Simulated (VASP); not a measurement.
Input of a VASP 6.6.1 run:

INCAR

```
SYSTEM = Mo
  ALGO = Normal
  EDIFF = 1E-6
  ENCUT = 520
  GGA = RE
  ISIF = 2
  ISMEAR = -1
  LASPH = .True.
  LCHARG = .False.
  LREAL = .False.
  LWAVE = .False.
  NBANDS = 28
  NELM = 100
  PREC = Accurate
  SIGMA = 0.1
```

Contents of KPOINTS:

```
k-points
0
Gamma
  8 8 11
  0 0 0
```

POSCAR

```
Mo
1.0
    4.6841459075      0.0000000000      0.0000000000
   -2.3420729537      4.0565893509      0.0000000000
    0.0000000000      0.0000000000      2.5716551244
Mo
3
Direct
    0.0000000000      1.0000000000      0.0000000000
    0.3333333333      0.6666666667      0.5000000000
    0.6666666667      0.3333333333      0.5000000000
```

Potentials or basis: VASP PAW PBE potentials, release 64 (Mo_sv).

Run with:

```sh
$ cat potpaw_PBE.64/Mo_sv/POTCAR > POTCAR
$ mpirun -np 1 vasp_std > vasp.out
```

(1) Predict the pressure.

(2) Estimate the band gap on the k mesh.

Results:

(1) 0.5 GPa.

(2) zero (bands 21 and 22 overlap by 1.32 eV).

Caveat: the PAW data sets were made with another functional, which shifts forces and pressure a little.

The revPBE single point behind this (3 atoms in its input) took 78 s of wall time on one MPI rank of Intel Xeon Platinum 8259CL (Skylake/Cascade Lake). The host was shared with other jobs, which can slow a run.
